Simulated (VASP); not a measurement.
# Rh (Im-3m) in VASP: notebook

Runs on Rh. Level: LDA. Tasks: single point, relaxation of cell and atoms.

All numbers are computed with VASP 6.6.1; they aren't measurements. Logs are shortened: lines on timing, memory, paths and dates and some standing lists are left out, and cuts for length are marked.

**1. The cell of the first run**

Symmetry: Im-3m, No. 229, cubic system. Conventional cell: a = 3.007 Å, b = 3.007 Å, c = 3.007 Å, α = 90.00°, β = 90.00°, γ = 90.00°. Rh (site symmetry m-3m) has 14 Rh at 2.60 to 3.01 Å within 3.4 Å.

This isn't the form of Rh at room conditions, which is fcc.

**2. Single point, LDA**

INCAR

```
SYSTEM = Rh
ALGO     = Normal         ! electronic algorithm
EDIFF    = 1E-6           ! SCF threshold, eV
ENCUT    = 500            ! plane-wave cutoff, eV
GGA      = CA             ! functional
GGA_COMPAT= .False.      
ISIF     = 2              ! what is computed and relaxed
ISMEAR   = 0              ! smearing method
LASPH    = .True.         ! aspherical terms in the spheres
LCHARG   = .False.        ! write CHGCAR
LREAL    = .False.        ! projectors in reciprocal space
LWAVE    = .False.        ! write WAVECAR
NBANDS   = 14             ! bands
NELM     = 120            ! most SCF steps
PREC     = Accurate       ! precision mode
SIGMA    = 0.1            ! smearing width, eV
```

KPOINTS

```
k-points
0
Gamma
  16 16 16
  0 0 0
```

POSCAR

```
Rh
1.0
   -1.5033582521      1.5033582521      1.5033582521
    1.5033582521     -1.5033582521      1.5033582521
    1.5033582521      1.5033582521     -1.5033582521
Rh
1
Direct
    0.0000000000      0.0000000000      0.0000000000
```

Potentials or basis: VASP PAW LDA potentials, release 64 (Rh_pv).

Run with:

```console
cat potpaw_LDA.64/Rh_pv/POTCAR > POTCAR
mpirun -np 1 vasp_std > vasp.out
```

OUTCAR:

```text
SYSTEM = Rh
   EDIFF = 1E-6
   ENCUT = 500
   GGA = CA
   ISIF = 2
   ISMEAR = 0
   LASPH = .True.
   LREAL = .False.
   NELM = 120
   PREC = Accurate

 ion  position               nearest neighbor table
   1  0.000  0.000  0.000-

  LATTYP: Found a body centered cubic cell.
 ALAT       =     3.0067165042

  Lattice vectors:

 A1 = (  -1.5033582521,   1.5033582521,   1.5033582521)
 A2 = (   1.5033582521,  -1.5033582521,   1.5033582521)
 A3 = (   1.5033582521,   1.5033582521,  -1.5033582521)

Analysis of symmetry for initial positions (statically):
=====================================================================
 Subroutine PRICEL returns:
 Original cell was already a primitive cell.

 Routine SETGRP: Setting up the symmetry group for a
 body centered cubic supercell.

 Subroutine GETGRP returns: Found 48 space group operations
 (whereof 48 operations were pure point group operations)
 out of a pool of 48 trial point group operations.

The static configuration has the point symmetry O_h .

Analysis of symmetry for dynamics (positions and initial velocities):
=====================================================================
 Subroutine PRICEL returns:
 Original cell was already a primitive cell.

 Routine SETGRP: Setting up the symmetry group for a
 body centered cubic supercell.

 Subroutine GETGRP returns: Found 48 space group operations
 (whereof 48 operations were pure point group operations)
 out of a pool of 48 trial point group operations.

The dynamic configuration has the point symmetry O_h .

 Subroutine INISYM returns: Found 48 space group operations
 (whereof 48 operations are pure point group operations),
 and found     1 'primitive' translations

----------------------------------------------------------------------------------------

                                     Primitive cell

  volume of cell :      13.5909

  direct lattice vectors                    reciprocal lattice vectors
    -1.503358252  1.503358252  1.503358252     0.000000000  0.332588722  0.332588722
     1.503358252 -1.503358252  1.503358252     0.332588722  0.000000000  0.332588722
     1.503358252  1.503358252 -1.503358252     0.332588722  0.332588722  0.000000000

  length of vectors
     2.603892875  2.603892875  2.603892875     0.470351482  0.470351482  0.470351482

  position of ions in fractional coordinates (direct lattice)
     0.000000000  0.000000000  0.000000000

  ion indices of the primitive-cell ions
   primitive index   ion index
                 1           1

----------------------------------------------------------------------------------------

 KPOINTS: k-points

Automatic generation of k-mesh.
 Grid dimensions read from file:
 generate k-points for:   16   16   16

 Generating k-lattice:

  Cartesian coordinates                     Fractional coordinates (reciprocal lattice)
     0.000000000  0.020786795  0.020786795     0.062500000  0.000000000  0.000000000
     0.020786795  0.000000000  0.020786795     0.000000000  0.062500000  0.000000000
     0.020786795  0.020786795  0.000000000     0.000000000  0.000000000  0.062500000

  Length of vectors
     0.029396968  0.029396968  0.029396968

  Shift w.r.t. Gamma in fractional coordinates (k-lattice)
     0.000000000  0.000000000  0.000000000

 Subroutine IBZKPT returns following result:
 ===========================================

 Found    145 irreducible k-points:

 Following reciprocal coordinates:
            Coordinates               Weight
  0.000000  0.000000  0.000000      1.000000
  0.062500  0.000000  0.000000     12.000000
  0.125000  0.000000  0.000000     12.000000
  0.187500  0.000000  0.000000     12.000000
  0.250000  0.000000  0.000000     12.000000
  0.312500  0.000000  0.000000     12.000000
[... 16 lines left out ...]
  0.187500  0.187500  0.000000     24.000000
  0.250000  0.187500 -0.000000     48.000000
 [... further k-points ...]
   k-points           NKPTS =    145   k-points in BZ     NKDIM =    145   number of bands    NBANDS=     14
   number of dos      NEDOS =    301   number of ions     NIONS =      1
   total plane-waves  NPLWV =   8000
   dimension x,y,z NGX =    20 NGY =   20 NGZ =   20
   dimension x,y,z NGXF=    40 NGYF=   40 NGZF=   40
   ions per type =               1
   NGX,Y,Z   is equivalent  to a cutoff of  12.77, 12.77, 12.77 a.u.
   NGXF,Y,Z  is equivalent  to a cutoff of  25.54, 25.54, 25.54 a.u.
 SYSTEM =  Rh
   PREC   = accura    normal or accurate (medium, high low for compatibility)
   ISTART =      0    job   : 0-new  1-cont  2-samecut
   ICHARG =      2    charge: 1-file 2-atom 10-const
   ISPIN  =      1    spin polarized calculation?
   LNONCOLLINEAR =      F non collinear calculations
   LSORBIT =      F    spin-orbit coupling
   LASPH  =      T    aspherical Exc in radial PAW
   ENCUT  =  500.0 eV  36.75 Ry    6.06 a.u.   4.75  4.75  4.75*2*pi/ulx,y,z
   NELM   =    120;   NELMIN=  2; NELMDL= -5     # of ELM steps
   EDIFF  = 0.1E-05   stopping-criterion for ELM
   LREAL  =      F    real-space projection
   EDIFFG = 0.1E-04   stopping-criterion for IOM
   NSW    =      0    number of steps for IOM
   IBRION =     -1    ionic relax: 0-MD 1-quasi-New 2-CG
   NFREE  =      0    steps in history (QN), initial steepest desc. (CG)
   ISIF   =      2    stress and relaxation
   ISYM   =      2    0-nonsym 1-usesym 2-fastsym
   POTIM  = 0.5000    time-step for ionic-motion
   TEBEG  =    0.0;   TEEND  =   0.0 temperature during run
   PSTRESS=    0.0 pullay stress
   NELECT =      15.0000    total number of electrons
   NUPDOWN=      -1.0000    fix difference up-down
   EMIN   =  10.00;   EMAX   =-10.00  energy-range for DOS
   EFERMI =   0.00;   METHOD = LEGACY
   ISMEAR =     0;   SIGMA  =   0.10  broadening in eV -4-tet -1-fermi 0-gaus
   EFERMI_NEDOS =   21; number of points for ismear=-14 and -15
   IALGO  =     38    algorithm
   IMIX   =      4    mixing-type and parameters
     AMIX     =   0.40;   BMIX     =  1.00
     AMIX_MAG =   1.60;   BMIX_MAG =  1.00
  volume/ion in A,a.u.               =      13.59        91.72
  Fermi-wavevector in a.u.,A,eV,Ry     =   1.691828  3.197091 38.943691  2.862281
  Thomas-Fermi vector in A             =   2.773524
   LORBIT       =      0    0 simple, 1 ext, 2 COOP (PROOUT), +10 PAW based schemes
   GGA     = CA    functional components
   LHFCALC =     F    Hartree Fock is set to
   AEXX    =    0.0000 exact exchange contribution
   IVDW    =     0    specifies the selected vdW correction
   LEPSILON=     F    determine dielectric tensor
   LRPA    =     F    only Hartree local field effects (RPA)
 non-spin polarized calculation
 Gauss-broadening in eV      SIGMA  =   0.10
  energy-cutoff  :      500.00
  volume of cell :       13.59
 maximum number of plane-waves:       370
   NGX =  9   NGY =  9   NGZ =  9

 number of electron      14.9999994 magnetization

 Free energy of the ion-electron system (eV)
  ---------------------------------------------------
  ext. energy  EPLUGINS =         0.00000000
  ---------------------------------------------------
  free energy    TOTEN  =        -8.28576889 eV

  energy without entropy =       -8.27085537  energy(sigma->0) =       -8.27831213

 E-fermi :  11.7308     XC(G=0): -14.4115

 val. band max:       11.7254700759   @ k =   0.2500   0.2500   0.2500
 cond. band min:      11.7358897977   @ k =  -0.4375   0.5000   0.3125
 fundamental gap:      0.0104197218
 Fermi energy:        11.7307798635

 k-point     1 :       0.0000    0.0000    0.0000
  band No.  band energies     occupation
      1     -34.1031      2.00000
      2     -34.1031      2.00000
      3     -34.1031      2.00000
      4       3.8111      2.00000
      5       8.6821      2.00000
      6       8.6821      2.00000
      7       8.6821      2.00000
      8      11.2747      2.00000
      9      11.2747      2.00000
     10      30.1997      0.00000
     11      30.1997      0.00000
     12      30.1997      0.00000
     13      32.5404      0.00000
     14      40.6903      0.00000

 k-point     2 :       0.0625    0.0000    0.0000
  band No.  band energies     occupation
      1     -34.1345      2.00000
      2     -34.1134      2.00000
      3     -34.1031      2.00000
      4       3.9801      2.00000
      5       8.6119      2.00000
      6       8.6808      2.00000
      7       8.8194      2.00000
      8      11.1851      2.00000
      9      11.2794      2.00000
     10      30.2741      0.00000
     11      30.3044      0.00000
     12      30.4472      0.00000
     13      32.5415      0.00000
     14      39.3000      0.00000

 k-point     3 :       0.1250    0.0000    0.0000
  band No.  band energies     occupation
      1     -34.2234      2.00000
      2     -34.1427      2.00000
      3     -34.1032      2.00000
      4       4.4585      2.00000
      5       8.4170      2.00000
      6       8.6688      2.00000
      7       9.2225      2.00000
      8      10.9871      2.00000
      9      11.2964      2.00000
     10      30.3607      0.00000
     11      30.3933      0.00000
     12      31.1638      0.00000
     13      32.5409      0.00000
     14      37.6288      0.00000
[... 324 lines left out ...]
 k-point    23 :       0.1875    0.1875    0.0000
  band No.  band energies     occupation
      1     -34.6435      2.00000
      2     -34.2951      2.00000
      3     -34.1596      2.00000
      4       6.5703      2.00000
      5       7.8322      2.00000
      6       8.2707      2.00000
      7      10.6595      2.00000
      8      11.6533      1.72659
      9      12.7408      0.00000
     10      27.1132      0.00000
     11      27.6876      0.00000
     12      31.8758      0.00000
     13      32.5521      0.00000
     14      33.5333      0.00000

 k-point    24 :       0.2500    0.1875   -0.0000
  band No.  band energies     occupation
      1     -34.7240      2.00000
      2     -34.3618      2.00000
      3     -34.1699      2.00000
      4       6.6371      2.00000
      5       7.6156      2.00000
      6       8.7549      2.00000
      7      10.8097      2.00000
      8      11.7710      0.56942
      9      14.1601      0.00000
     10      25.1145      0.00000
     11      26.6031      0.00000
     12      30.6443      0.00000
     13      32.5456      0.00000
     14      34.3908      0.00000

 [... further k-points ...]
[... 5 lines left out ...]
  --------------------------------------------------------------------------------------
  -------------------------------------------------------------------------------------
  Total        0.0739364      0.0739364      0.0739364      0.0000000      0.0000000      0.0000000
  in kB        8.7160833      8.7160833      8.7160833      0.0000000      0.0000000      0.0000000
  external PRESSURE =       8.7160833 kB  Pullay stress =       0.0000000 kB

 VOLUME and BASIS-vectors are now :
 -----------------------------------------------------------------------------
  energy-cutoff  :      500.00
  volume of cell :       13.59
      direct lattice vectors                 reciprocal lattice vectors
    -1.503358252  1.503358252  1.503358252     0.000000000  0.332588722  0.332588722
     1.503358252 -1.503358252  1.503358252     0.332588722  0.000000000  0.332588722
     1.503358252  1.503358252 -1.503358252     0.332588722  0.332588722  0.000000000

 POSITION                                       TOTAL-FORCE (eV/Angst)
 -----------------------------------------------------------------------------------
      0.00000      0.00000      0.00000        -0.000000      0.000000     -0.000000
 -----------------------------------------------------------------------------------
    total drift:                                0.000000     -0.000000      0.000000

  FREE ENERGIE OF THE ION-ELECTRON SYSTEM (eV)
  ---------------------------------------------------
  free  energy   TOTEN  =        -8.2857688871 eV

  energy  without entropy=       -8.2708553706  energy(sigma->0) =       -8.27831213
```

It took 14 s on 1 thread of Intel Xeon 8481C, shared host; peak memory 0.14 GiB.

What came out:

```yaml
Free_energy: -8.2858 eV
Pressure: 0.9 GPa
Band_gap_on_the_k_mesh: zero (an odd number of electrons rules out a gap without spin polarisation)
```

[end of part 1 of 2]
